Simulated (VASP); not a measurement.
Here is a VASP 6.6.1 calculation.

INCAR

```
PREC = Accurate ; ENCUT = 520
EDIFF = 1E-6 ; ISMEAR = -1
SIGMA = 0.039 ; LREAL = Auto
LASPH = True ; NELM = 80
ALGO = Normal ; ISIF = 2
LWAVE = False ; LCHARG = False
GGA = PS ; NBANDS = 66
```

The input KPOINTS:

```
regular mesh
0
Gamma
  2 2 2
```

Contents of POSCAR:

```
BeSnSb2
1.0
    8.6071830000      0.0000000000      0.0000000000
    0.0000000000      8.6071830000      0.0000000000
    0.0000000000      0.0000000000      6.0304650000
Be Sb Sn
4 8 4
Direct
    0.0051121255      0.0082761108      0.0185057040
   -0.0167238224      0.4973097470     -0.0124536002
    0.4816560773      0.0047906499     -0.0228324018
    0.4973613318      0.5160101743      0.0117345843
    0.0084346993      0.2627189407      0.1948015617
    0.2418639176     -0.0044548838      0.8107562186
   -0.0018806385      0.7412680781      0.1804464498
    0.2606143032      0.5007773159      0.8000983340
    0.5025792992      0.2395299368      0.1826258837
    0.7469203339     -0.0151033155      0.8069820486
    0.5031182676      0.7692595824      0.1946385561
    0.7416117445      0.4918128266      0.7861370558
    0.2472177018      0.2402640911      0.5009084706
    0.2577665654      0.7491334854      0.4903545581
    0.7651124648      0.2513906118      0.5005413347
    0.7581372442      0.7494072102      0.4948878735
```

Potentials or basis: VASP PAW PBE potentials, release 64 (Be, Sb, Sn_d).

Command:

```bash
$ cat potpaw_PBE.64/Be/POTCAR potpaw_PBE.64/Sb/POTCAR potpaw_PBE.64/Sn_d/POTCAR > POTCAR
$ mpirun -np 1 vasp_std > vasp.out
```

Question: Predict the largest force.

Answer: 1.518 eV/Å.

Question: What does it give for the band gap on the k mesh?

Answer: Zero (bands 52 and 53 overlap by 0.37 eV).

Forces in eV/Å, atoms in the order of the input:
```
Be  -0.616 -0.357 -0.174
Be   0.732  0.190 -0.253
Be   1.052 -0.152  0.173
Be   0.276 -0.555 -0.015
Sb  -0.188 -0.410 -0.110
Sb  -0.548 -0.183 -0.788
Sb   0.434  0.520  0.398
Sb  -0.727 -0.198 -0.171
Sb   0.122  0.982  0.721
Sb   0.262  0.893  0.022
Sb   0.318 -0.408  0.016
Sb  -0.295  0.723  0.515
Sn   0.791  0.430  0.066
Sn  -0.649 -0.079  0.208
Sn  -0.805 -1.209 -0.440
Sn  -0.162 -0.187 -0.168
```

Caveat: the k points lie up to 0.52 Å⁻¹ apart; the atoms stand as in a frame of molecular dynamics; the PAW data sets were made with another functional, which shifts forces and pressure a little; spin-orbit coupling is left out, which moves the levels of the heavy elements.

The PBEsol single point behind this (16 atoms in its input) needed 2.7 min (wall time) on one MPI rank of AMD EPYC 9R45 (Zen 5). The host was shared, so the time is rough.
